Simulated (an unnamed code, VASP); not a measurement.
**One calculation of CdF2, two programs**

File INCAR:

```
SYSTEM = CdF2
ALGO     = Normal         ! electronic algorithm
EDIFF    = 1E-7           ! SCF threshold, eV
ENCUT    = 520            ! plane-wave cutoff, eV
GGA      = PS             ! functional
ISIF     = 2              ! what is computed and relaxed
ISMEAR   = 0              ! smearing method
LASPH    = .True.         ! aspherical terms in the spheres
LCHARG   = .True.         ! write CHGCAR
LELF     = .True.         ! ELF
LREAL    = .False.        ! projectors in reciprocal space
LVHAR    = .True.       
LWAVE    = .False.        ! write WAVECAR
NBANDS   = 20             ! bands
NELM     = 100            ! most SCF steps
PREC     = Accurate       ! precision mode
SIGMA    = 0.05           ! smearing width, eV
```

KPOINTS

```
k-points
0
Gamma
  8 8 8
  0 0 0
```

Contents of POSCAR:

```
CdF2
1.0
    0.0000000000      2.9747406160      2.2882620123
    2.8132162387      0.0000000000      2.2882620123
    2.8132162387      2.9747406160      0.0000000000
Cd F
1 2
Direct
    0.0000000000      0.0000000000      0.0000000000
    0.2500000000      0.2500000000      0.2500000000
    0.7500000000      0.7500000000      0.7500000000
```

Input for the unnamed code:

```yaml
crystal:
  lattice:
    - [0.0, 2.974740616, 2.2882620123]
    - [2.8132162387, 0.0, 2.2882620123]
    - [2.8132162387, 2.974740616, 0.0]
  atoms:
    - { symbol: Cd, position: [0.0, 0.0, 0.0] }
    - { symbol: F, position: [0.25, 0.25, 0.25] }
    - { symbol: F, position: [0.75, 0.75, 0.75] }
basis:
  ecutwfc: 520.0
kpoints:
  mp_grid: { grid: [8, 8, 8] }
hamiltonian:
  xc: pbesol
scf:
  occupations: { method: gaussian, width: 0.05 }
output:
  forces: true
  stress: true
  eigenvalues: true
  write_density: true
  write_potential: true
  elf: true
  volumetric_format: npy
```

Change from the starting cell: strain +e along x and -e along y -0.0300, strain +e along z and -e/2 along x and y -0.1500.

Alike in both runs: task single point; functional PBEsol; k mesh 8 × 8 × 8; occupations gaussian, width 0.05 eV; no spin polarisation.

|  | VASP | unnamed code |
| --- | --- | --- |
| version | VASP 6.6.1 | unnamed code |
| potentials or method | VASP PAW PBE potentials, release 64 (Cd, F) | scalar-relativistic, plane waves, PAW |
| plane-wave cutoff (eV) | 520 | 520 |
| valence electrons in the cell | 26 | 34 |

|  | VASP | unnamed code | unnamed code less VASP |
| --- | --- | --- | --- |
| gap on the k mesh at the Fermi level (eV) | 1.42 | 1.46 | +0.035 |
| least direct gap on the mesh (eV) | 1.70 | 1.74 | +0.040 |
| pressure (GPa) | 3.2 | 2.4 | -0.76 |
| traceless stress, the component that is largest in VASP (GPa) | 21.53 | 21.81 | +0.287 |

VASP's potentials were made for PBE, not for PBEsol. VASP's potentials hold 26 valence electrons a cell and the unnamed code's 34, so a difference there can come from the potentials and not from the codes.

Run times:

|  | unnamed code | VASP |
| --- | --- | --- |
| wall time | 6.1 s | not given |
| run on | 1 thread | 1 core |
| processor | Arm Neoverse V1 | virtual AMD Turin |
| launch command | `dft run input.yaml --threads 1 --pin off --max-ram 2048MiB --backend cpu --events-out ev --progress --plain --runs-dir out` | `mpirun -np 1 vasp_std > vasp.out` |

Each time is that of a single run on a host shared with other jobs, which can slow it. A run may also have computed things that aren't shown. The unnamed code was a development build.
